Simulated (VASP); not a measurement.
# FePF2 (P1) in VASP: notebook

Runs on FePF2. Level: PBE+U. Tasks: single point.

Program: VASP 6.6.1. These are calculated values, not measurements. Logs are shortened: lines on timing, memory, paths and dates and some standing lists are left out, and cuts for length are marked.

## (1) The cell of the first run

The typed cell holds 4 atoms: a = 3.096 Å, b = 2.987 Å, c = 6.631 Å, α = 78.08°, β = 104.67°, γ = 118.92°.

## (2) Single point, PBE+U, collinear spin, ferromagnetic start

The input, INCAR:

```
PREC = Accurate
ENCUT = 520
EDIFF = 1E-6
ISMEAR = -1
SIGMA = 0.1
LREAL = F
LASPH = T
NELM = 150
ALGO = Normal
ISIF = 2
LWAVE = F
LCHARG = F
ISPIN = 2
MAGMOM = 0 0.06 0.08 3.22
LORBIT = 11
LMAXMIX = 4
LDAU = T
LDAUTYPE = 2
LDAUL = -1 -1 2
LDAUU = 0 0 2.25
LDAUJ = 0 0 0
LDAUPRINT = 1
GGA = PE
NBANDS = 26
```

The input, KPOINTS:

```
Automatic mesh
0
Gamma
  7 7 3
  0.5 0 0
```

The input, POSCAR:

```
FePF2
1.0
    3.0953880000      0.0602330000     -0.0397550000
   -1.4955310000      2.5857190000     -0.0300700000
   -1.6113660000      0.7242280000      6.3910400000
P F Fe
1 2 1
Direct
    0.9704270000      0.9981790000      0.9973890000
    0.0539320000      0.8440090000      0.3118500000
    0.8876660000      0.1200370000      0.6581120000
    0.5417470000      0.5687270000      0.4958400000
```

Potentials or basis: VASP PAW PBE potentials, release 64 (P, F, Fe).

Launch:

```
$ cat potpaw_PBE.64/P/POTCAR potpaw_PBE.64/F/POTCAR potpaw_PBE.64/Fe/POTCAR > POTCAR
$ mpirun -np 1 vasp_std > vasp.out
```

OUTCAR:

```text
PREC = Accurate
   ENCUT = 520
   EDIFF = 1E-6
   ISMEAR = -1
   LREAL = F
   LASPH = T
   NELM = 150
   ISIF = 2
   ISPIN = 2
   LORBIT = 11
   GGA = PE

 ion  position               nearest neighbor table
   1  0.970  0.998  0.997-   2 2.02   3 2.17
   2  0.054  0.844  0.312-   4 2.00   1 2.02   4 2.07   4 2.33
   3  0.888  0.120  0.658-   4 1.86   4 2.08   1 2.17   4 2.22
   4  0.542  0.569  0.496-   3 1.86   2 2.00   2 2.07   3 2.08   3 2.22   2 2.33

  LATTYP: Found a triclinic cell.
 ALAT       =     3.0962292139
 B/A-ratio  =     0.9647916469
 C/A-ratio  =     2.1217299763
 COS(alpha) =     0.0194652616
 COS(beta)  =     0.2157485111
 COS(gamma) =     0.4835394696

  Lattice vectors:

 A1 = (  -3.0953880000,  -0.0602330000,   0.0397550000)
 A2 = (  -1.4955310000,   2.5857190000,  -0.0300700000)
 A3 = (  -1.4840220000,  -0.7844610000,  -6.3512850000)

Analysis of symmetry for initial positions (statically):
=====================================================================
 Subroutine PRICEL returns:
 Original cell was already a primitive cell.

 Routine SETGRP: Setting up the symmetry group for a
 triclinic supercell.

 Subroutine GETGRP returns: Found  1 space group operations
 (whereof  1 operations were pure point group operations)
 out of a pool of  2 trial point group operations.

The static configuration has the point symmetry C_1 .

Analysis of symmetry for dynamics (positions and initial velocities):
=====================================================================
 Subroutine PRICEL returns:
 Original cell was already a primitive cell.

 Routine SETGRP: Setting up the symmetry group for a
 triclinic supercell.

 Subroutine GETGRP returns: Found  1 space group operations
 (whereof  1 operations were pure point group operations)
 out of a pool of  2 trial point group operations.

The dynamic configuration has the point symmetry C_1 .

Analysis of structural, dynamic, and magnetic symmetry:
=====================================================================
 Subroutine PRICEL returns:
 Original cell was already a primitive cell.

 Routine SETGRP: Setting up the symmetry group for a
 triclinic supercell.

 Subroutine GETGRP returns: Found  1 space group operations
 (whereof  1 operations were pure point group operations)
 out of a pool of  2 trial point group operations.

The overall configuration has the point symmetry C_1 .

 Subroutine INISYM returns: Found  1 space group operations
 (whereof  1 operations are pure point group operations),
 and found     1 'primitive' translations

----------------------------------------------------------------------------------------

                                     Primitive cell

  volume of cell :      51.6761

  direct lattice vectors                    reciprocal lattice vectors
     3.095388000  0.060233000 -0.039755000     0.320210248  0.185897456  0.059668499
    -1.495531000  2.585719000 -0.030070000    -0.008006474  0.381582501 -0.045259315
    -1.611366000  0.724228000  6.391040000     0.001954174  0.002951717  0.156627274

  length of vectors
     3.096229214  2.987216083  6.630716316     0.375037061  0.384340623  0.156667273

  position of ions in fractional coordinates (direct lattice)
     0.970427000  0.998179000  0.997389000
     0.053932000  0.844009000  0.311850000
     0.887666000  0.120037000  0.658112000
     0.541747000  0.568727000  0.495840000

  ion indices of the primitive-cell ions
   primitive index   ion index
                 1           1
                 2           2
                 3           3
                 4           4

----------------------------------------------------------------------------------------

 KPOINTS: Automatic mesh

Automatic generation of k-mesh.
 Grid dimensions read from file:
 generate k-points for:    7    7    3

 Generating k-lattice:

  Cartesian coordinates                     Fractional coordinates (reciprocal lattice)
     0.045744321  0.026556779  0.008524071     0.142857143 -0.000000000 -0.000000000
    -0.001143782  0.054511786 -0.006465616     0.000000000  0.142857143  0.000000000
     0.000651391  0.000983906  0.052209091     0.000000000  0.000000000  0.333333333

  Length of vectors
     0.053576723  0.054905803  0.052222424

  Shift w.r.t. Gamma in fractional coordinates (k-lattice)
     0.500000000  0.000000000  0.000000000

 Subroutine IBZKPT returns following result:
 ===========================================

 Found     74 irreducible k-points:

 Following reciprocal coordinates:
            Coordinates               Weight
  0.071429 -0.000000 -0.000000      2.000000
  0.214286 -0.000000 -0.000000      2.000000
  0.357143 -0.000000  0.000000      2.000000
  0.500000 -0.000000  0.000000      1.000000
  0.071429  0.142857 -0.000000      2.000000
  0.214286  0.142857 -0.000000      2.000000
[... 16 lines left out ...]
 -0.357143  0.428571  0.000000      2.000000
 -0.214286  0.428571 -0.000000      2.000000
 [... further k-points ...]
   k-points           NKPTS =     74   k-points in BZ     NKDIM =     74   number of bands    NBANDS=     26
   number of dos      NEDOS =    301   number of ions     NIONS =      4
   total plane-waves  NPLWV =  28800
   dimension x,y,z NGX =    24 NGY =   24 NGZ =   50
   dimension x,y,z NGXF=    48 NGYF=   48 NGZF=  100
   ions per type =               1   2   1
   NGX,Y,Z   is equivalent  to a cutoff of  12.89, 13.36, 12.54 a.u.
   NGXF,Y,Z  is equivalent  to a cutoff of  25.77, 26.71, 25.07 a.u.
 SYSTEM =  unknown system
   PREC   = accura    normal or accurate (medium, high low for compatibility)
   ISTART =      0    job   : 0-new  1-cont  2-samecut
   ICHARG =      2    charge: 1-file 2-atom 10-const
   ISPIN  =      2    spin polarized calculation?
   LNONCOLLINEAR =      F non collinear calculations
   LSORBIT =      F    spin-orbit coupling
   LASPH  =      T    aspherical Exc in radial PAW
   ENCUT  =  520.0 eV  38.22 Ry    6.18 a.u.   5.76  5.55 12.33*2*pi/ulx,y,z
   NELM   =    150;   NELMIN=  2; NELMDL= -5     # of ELM steps
   EDIFF  = 0.1E-05   stopping-criterion for ELM
   LREAL  =      F    real-space projection
   EDIFFG = 0.1E-04   stopping-criterion for IOM
   NSW    =      0    number of steps for IOM
   IBRION =     -1    ionic relax: 0-MD 1-quasi-New 2-CG
   NFREE  =      0    steps in history (QN), initial steepest desc. (CG)
   ISIF   =      2    stress and relaxation
   ISYM   =      2    0-nonsym 1-usesym 2-fastsym
   POTIM  = 0.5000    time-step for ionic-motion
   TEBEG  =    0.0;   TEEND  =   0.0 temperature during run
   PSTRESS=    0.0 pullay stress
   NELECT =      27.0000    total number of electrons
   NUPDOWN=      -1.0000    fix difference up-down
   EMIN   =  10.00;   EMAX   =-10.00  energy-range for DOS
   EFERMI =   0.00;   METHOD = LEGACY
   ISMEAR =    -1;   SIGMA  =   0.10  broadening in eV -4-tet -1-fermi 0-gaus
   EFERMI_NEDOS =   21; number of points for ismear=-14 and -15
   IALGO  =     38    algorithm
   IMIX   =      4    mixing-type and parameters
     AMIX     =   0.40;   BMIX     =  1.00
     AMIX_MAG =   1.60;   BMIX_MAG =  1.00
  volume/ion in A,a.u.               =      12.92        87.18
  Fermi-wavevector in a.u.,A,eV,Ry     =   1.318559  2.491715 23.655059  1.738598
  Thomas-Fermi vector in A             =   2.448520
   LORBIT       =     11    0 simple, 1 ext, 2 COOP (PROOUT), +10 PAW based schemes
 LDA+U is selected, type is set to LDAUTYPE =  2
   angular momentum for each species LDAUL =    -1   -1    2
   U (eV)           for each species LDAUU =   0.0  0.0  2.2
   J (eV)           for each species LDAUJ =   0.0  0.0  0.0
   GGA     = PE    functional components
   LHFCALC =     F    Hartree Fock is set to
   AEXX    =    0.0000 exact exchange contribution
   IVDW    =     0    specifies the selected vdW correction
   LEPSILON=     F    determine dielectric tensor
   LRPA    =     F    only Hartree local field effects (RPA)
 spin polarized calculation
  energy-cutoff  :      520.00
  volume of cell :       51.68
 maximum number of plane-waves:      1403
   NGX = 11   NGY = 11   NGZ = 25

atom =   4  type =  3  l = 2

 onsite density matrix

spin component  1

  0.9700  0.0019 -0.0005 -0.0147  0.0001
  0.0019  0.9836  0.0009  0.0002 -0.0220
 -0.0005  0.0009  0.9597 -0.0012  0.0020
 -0.0147  0.0002 -0.0012  0.9865  0.0020
  0.0001 -0.0220  0.0020  0.0020  0.9696

spin component  2

  0.2187 -0.1081  0.1145  0.1406 -0.1821
 -0.1081  0.3852  0.0040 -0.0383  0.3435
  0.1145  0.0040  0.1331  0.1240 -0.0379
  0.1406 -0.0383  0.1240  0.2263 -0.0985
 -0.1821  0.3435 -0.0379 -0.0985  0.5362

 occupancies and eigenvectors

  o =  0.0341  v =  0.0000  0.0000  0.0000  0.0000  0.0000  0.4588  0.0826 -0.8360  0.2716  0.1001      0.0000  0.0000  0.0000  0.0000  0.0000  0.0000  0.0000  0.0000  0.0000  0.0000
  o =  0.0721  v =  0.0000  0.0000  0.0000  0.0000  0.0000  0.6941 -0.0096  0.1763 -0.6817  0.1491      0.0000  0.0000  0.0000  0.0000  0.0000  0.0000  0.0000  0.0000  0.0000  0.0000
  o =  0.1005  v =  0.0000  0.0000  0.0000  0.0000  0.0000  0.0161 -0.7420  0.0725  0.1856  0.6399      0.0000  0.0000  0.0000  0.0000  0.0000  0.0000  0.0000  0.0000  0.0000  0.0000
  o =  0.3744  v =  0.0000  0.0000  0.0000  0.0000  0.0000  0.4406  0.3758  0.5012  0.6144  0.1897      0.0000  0.0000  0.0000  0.0000  0.0000  0.0000  0.0000  0.0000  0.0000  0.0000
  o =  0.9185  v =  0.0000  0.0000  0.0000  0.0000  0.0000 -0.3367  0.5490 -0.1163 -0.2225  0.7227      0.0000  0.0000  0.0000  0.0000  0.0000  0.0000  0.0000  0.0000  0.0000  0.0000
  o =  0.9523  v = -0.1827  0.5454 -0.3041 -0.1356  0.7472  0.0000  0.0000  0.0000  0.0000  0.0000      0.0000  0.0000  0.0000  0.0000  0.0000  0.0000  0.0000  0.0000  0.0000  0.0000
  o =  0.9602  v =  0.2015  0.2154  0.9028  0.1328  0.2835  0.0000  0.0000  0.0000  0.0000  0.0000      0.0000  0.0000  0.0000  0.0000  0.0000  0.0000  0.0000  0.0000  0.0000  0.0000
  o =  0.9620  v =  0.8202  0.0577 -0.3031  0.4666  0.1198  0.0000  0.0000  0.0000  0.0000  0.0000      0.0000  0.0000  0.0000  0.0000  0.0000  0.0000  0.0000  0.0000  0.0000  0.0000
  o =  0.9946  v = -0.4733  0.2580 -0.0257  0.8257 -0.1646  0.0000  0.0000  0.0000  0.0000  0.0000      0.0000  0.0000  0.0000  0.0000  0.0000  0.0000  0.0000  0.0000  0.0000  0.0000
  o =  1.0002  v =  0.1711  0.7657 -0.0059 -0.2541 -0.5656  0.0000  0.0000  0.0000  0.0000  0.0000      0.0000  0.0000  0.0000  0.0000  0.0000  0.0000  0.0000  0.0000  0.0000  0.0000

 number of electron      27.0000010 magnetization       3.5895359

 Free energy of the ion-electron system (eV)
  ---------------------------------------------------
  ext. energy  EPLUGINS =         0.00000000
  ---------------------------------------------------
  free energy    TOTEN  =       -18.65082594 eV

  energy without entropy =      -18.59331210  energy(sigma->0) =      -18.62206902

 E-fermi :   5.7384     XC(G=0): -10.5060

 val. band max:        5.7336320889   @ k =  -0.0714  -0.1429   0.3333
 cond. band min:       5.7404367023   @ k =   0.5000   0.1429   0.3333
 fundamental gap:      0.0068046134
 Fermi energy:         5.7384168843

 spin component 1

 k-point     1 :       0.0714   -0.0000   -0.0000
  band No.  band energies     occupation
      1     -21.4206      1.00000
      2     -20.9900      1.00000
      3      -7.2813      1.00000
      4      -3.7561      1.00000
      5      -3.1281      1.00000
      6      -2.9873      1.00000
[... 17 lines left out ...]
     24      18.8442      0.00000
     25      19.6368      0.00000
[... 1299 lines left out ...]
      5      -3.3377      1.00000
      6      -2.6660      1.00000
[... 17 lines left out ...]
     24      17.6164      0.00000
     25      18.2937      0.00000

 [... further k-points ...]

 [bands above 25 left out]

------------------------ aborting loop because EDIFF is reached ----------------------------------------

  FORCE on cell =-STRESS in cart. coord.  units (eV):
  Direction    XX          YY          ZZ          XY          YZ          ZX
  --------------------------------------------------------------------------------------
  -------------------------------------------------------------------------------------
  Total        2.4451914      3.4268512      8.0899188      0.0690429      0.8906946     -0.2752365
  in kB       75.8112869    106.2468965    250.8217341      2.1406235     27.6153038     -8.5334973
  external PRESSURE =     144.2933059 kB  Pullay stress =       0.0000000 kB

 VOLUME and BASIS-vectors are now :
 -----------------------------------------------------------------------------
  energy-cutoff  :      520.00
  volume of cell :       51.68
      direct lattice vectors                 reciprocal lattice vectors
     3.095388000  0.060233000 -0.039755000     0.320210248  0.185897456  0.059668499
    -1.495531000  2.585719000 -0.030070000    -0.008006474  0.381582501 -0.045259315
    -1.611366000  0.724228000  6.391040000     0.001954174  0.002951717  0.156627274

 POSITION                                       TOTAL-FORCE (eV/Angst)
 -----------------------------------------------------------------------------------
     -0.09612      3.36180      6.30576         0.024375     -0.009067     -0.100041
     -1.59781      2.41147      1.96552         0.397490      0.550033     -0.191840
      1.50769      0.84047      4.16712         0.367869      1.808995      1.044485
      0.02739      1.86230      3.13029        -0.789733     -2.349961     -0.752603
 -----------------------------------------------------------------------------------
    total drift:                                0.000011      0.000242     -0.000197

  FREE ENERGIE OF THE ION-ELECTRON SYSTEM (eV)
  ---------------------------------------------------
  free  energy   TOTEN  =       -18.6508259354 eV

  energy  without entropy=      -18.5933121033  energy(sigma->0) =      -18.62206902

 total charge

# of ion       s       p       d       tot
------------------------------------------
    1        1.209   1.060   0.000   2.268
    2        1.754   4.343   0.000   6.097
    3        1.752   4.362   0.000   6.114
    4        0.266   0.326   6.343   6.935
--------------------------------------------------
tot          4.980  10.090   6.343  21.413

 magnetization (x)

# of ion       s       p       d       tot
------------------------------------------
    1        0.001   0.002   0.000   0.003
    2        0.007   0.043   0.000   0.050
    3        0.007   0.060   0.000   0.067
    4        0.019   0.021   3.366   3.405
--------------------------------------------------
tot          0.034   0.125   3.366   3.525
```

Run time: 2.5 min. Hardware: 1 thread of Intel Xeon 6975P-C (Granite Rapids), shared host; peak memory 0.29 GiB.

What came out:

```yaml
Free_energy: -18.6508 eV
Pressure: 14.4 GPa
Largest_force: 2.591 eV/Å
Net_moment: 3.59 μB per cell
Site_moments: P +0.00; F +0.05, +0.07; Fe +3.40 μB
Valence_electrons_inside_the_program's_atomic_spheres: P 2.27; F 6.10, 6.11; Fe 6.93
```

Forces in eV/Å, atoms in the order of the input:
```
P    0.024 -0.009 -0.100
F    0.397  0.550 -0.192
F    0.368  1.809  1.044
Fe  -0.790 -2.350 -0.753
```

Levels at points of the mesh, in eV from the Fermi level:
Spin up:
```
           k point  band 11  band 12  band 13  band 14  band 15  band 16  band 17  band 18  band 19  band 20
(0.50, 0.00, 0.00)    -4.25    -4.02    -3.34    -3.00    -2.72     1.64     2.03     5.18     5.51     6.02
```
Spin down:
```tsv
k point	band 10	band 11	band 12	band 13	band 14	band 15
(0.50, 0.00, 0.00)	-4.51	-0.83	-0.52	1.23	1.63	1.65
```

Eigenvalues of the final occupation matrices:
```tsv
site	spin	trace	eigenvalues
site 4 d	1	4.87	0.95 0.96 0.96 0.99 1.00
site 4 d	2	1.50	0.03 0.07 0.10 0.37 0.92
```

Caveat: the stress differs along the axes, from 8 to 25 GPa; a cell with one magnetic atom can't hold antiferromagnetic order, which such compounds often take; forces of over 1 eV/Å act on the atoms, so gaps and moduli don't describe the material at rest. The state reached can hang on the start; a lower one may exist.

## (3) Single point, PBE+U

POSCAR is that of step 2.

The input, INCAR.step1:

```
SYSTEM = FePF2
PREC = Accurate ; ENCUT = 520
EDIFF = 1E-6 ; ISMEAR = -1
SIGMA = 0.1 ; LREAL = .False.
LASPH = .True. ; NELM = 150
ALGO = Normal ; ISIF = 2
LWAVE = .False. ; LCHARG = .True.
LMAXMIX = 4 ; LDAU = .True.
LDAUTYPE = 2 ; LDAUL = -1 -1 2
LDAUU = 0 0 2.25 ; LDAUJ = 0 0 0
LDAUPRINT = 1 ; GGA = PE
NBANDS = 22
```

The input, KPOINTS.step1:

```
Automatic mesh
0
Gamma
  7 7 3
  0.5 0 0
```

The input, INCAR.step2:

```
SYSTEM = FePF2
PREC = Accurate ; ENCUT = 520
EDIFF = 1E-6 ; ISMEAR = -5
SIGMA = 0.1 ; LREAL = .False.
LASPH = .True. ; NELM = 150
ALGO = Normal ; ISIF = 2
LWAVE = .False. ; LCHARG = .False.
LMAXMIX = 4 ; LDAU = .True.
LDAUTYPE = 2 ; LDAUL = -1 -1 2
LDAUU = 0 0 2.25 ; LDAUJ = 0 0 0
LDAUPRINT = 1 ; GGA = PE
LORBIT = 10 ; NEDOS = 1001
ICHARG = 11
```

The input, KPOINTS.step2:

```
regular mesh
0
Gamma
  11 11 5
  0 0 0
```

Potentials or basis: VASP PAW PBE potentials, release 64 (P, F, Fe).

Launch:

```
$ cat potpaw_PBE.64/P/POTCAR potpaw_PBE.64/F/POTCAR potpaw_PBE.64/Fe/POTCAR > POTCAR
$ cp INCAR.step1 INCAR
$ cp KPOINTS.step1 KPOINTS
$ mpirun -np 1 vasp_std > vasp.out
$ cp INCAR.step2 INCAR
$ cp KPOINTS.step2 KPOINTS
$ mpirun -np 1 vasp_std > vasp.out
```

It took 2.2 min on 1 thread of Intel Xeon 6975P-C (Granite Rapids), shared host; peak memory 0.38 GiB.

The run converged. Its results:

```
Valence electrons inside the program's atomic spheres : P 2.30; F 6.07, 6.08; Fe 6.93
```

Levels at points of the mesh, in eV from the Fermi level:
```
           k point  band 11  band 12  band 13  band 14  band 15  band 16
(0.00, 0.00, 0.00)    -2.07    -1.97     0.01     0.46     0.61     1.60
```

Eigenvalues of the final occupation matrices:
| site | spin | trace | eigenvalues |
| --- | --- | --- | --- |
| site 4 d | 1 | 3.23 | 0.19 0.21 0.94 0.94 0.95 |
| site 4 d | 2 | 3.23 | 0.19 0.21 0.94 0.94 0.95 |

Caveat: an odd number of electrons without spin polarisation forces a metal; a magnetic or distorted state may lie lower; the run has no spin polarisation; U without spin polarisation on a metal has little footing.
